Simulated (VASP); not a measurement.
# AlGaAs2: single point with PBEsol

AlGaAs2:

```
CELL_PARAMETERS angstrom
2.00566 -3.47391 0.00000
2.00566 -1.15797 -6.54588
10.45470 3.72009 0.08710
ATOMIC_POSITIONS crystal
Al 0.33688 0.00363 0.21846
Al 0.67584 0.00786 0.53631
Al 0.01480 0.01209 0.85415
Ga 0.66789 0.50041 0.05965
Ga 0.00686 0.50464 0.37750
Ga 0.34582 0.50887 0.69535
As 0.18229 0.63736 0.89391
As 0.50436 0.62890 0.25822
As 0.84333 0.63313 0.57606
As 0.83545 0.12552 0.09943
As 0.17441 0.12975 0.41728
As 0.51338 0.13397 0.73512
```

This cell differs from its parent crystal: the distance across one plane changed.

```
Program             : VASP 6.6.1
Task                : single point
Functional          : PBEsol
Potentials or basis : VASP PAW PBE potentials, release 64 (Al, Ga_d, As)
Cutoff              : 500 eV
k mesh              : 7 × 4 × 3
Occupations         : gaussian, width 0.05 eV
Spin                : no spin polarisation
```

| Item | Value |
| --- | --- |
| Pressure | -1.9 GPa |
| Largest force | 1.776 eV/Å |
| Band gap on the k mesh | 0.03 eV |

Forces in eV/Å, atoms in the order of the input:
```
Al  -0.147 -0.085 -0.133
Al  -0.051 -0.029  0.047
Al   0.915  0.529  0.133
Ga  -1.313 -0.757 -0.506
Ga  -0.003 -0.001  0.093
Ga   0.125  0.072  0.048
As   1.446  0.835  0.602
As  -0.117 -0.069 -0.128
As  -0.028 -0.017 -0.012
As  -1.135 -0.656  0.146
As   0.075  0.043 -0.059
As   0.233  0.134 -0.233
```

Stress tensor (GPa, compression positive):
```
-3.37 -1.46 -0.45
-1.46 -1.69 -0.26
-0.45 -0.26 -0.54
```

Levels at points of the mesh, in eV from the valence-band top:
| k point | band 36 | band 37 | band 38 | band 39 | band 40 | band 41 | band 42 | band 43 |
| --- | --- | --- | --- | --- | --- | --- | --- | --- |
| (0.00, 0.00, 0.00) | -1.11 | -0.58 | -0.48 | 0.00 | 0.03 | 1.00 | 1.84 | 2.07 |
| (0.00, 0.50, 0.00) | -1.21 | -1.07 | -1.03 | -0.07 | 0.76 | 1.13 | 1.34 | 1.49 |

Run time: 23 min on 1 thread of Intel Xeon 8259CL (shared host), peak memory 0.66 GiB.

Caveat: the cell differs from its parent crystal (the distance across one plane changed); semilocal functionals underestimate gaps, and a narrow one can read as zero; the PAW data sets were made with another functional, which shifts forces and pressure a little.
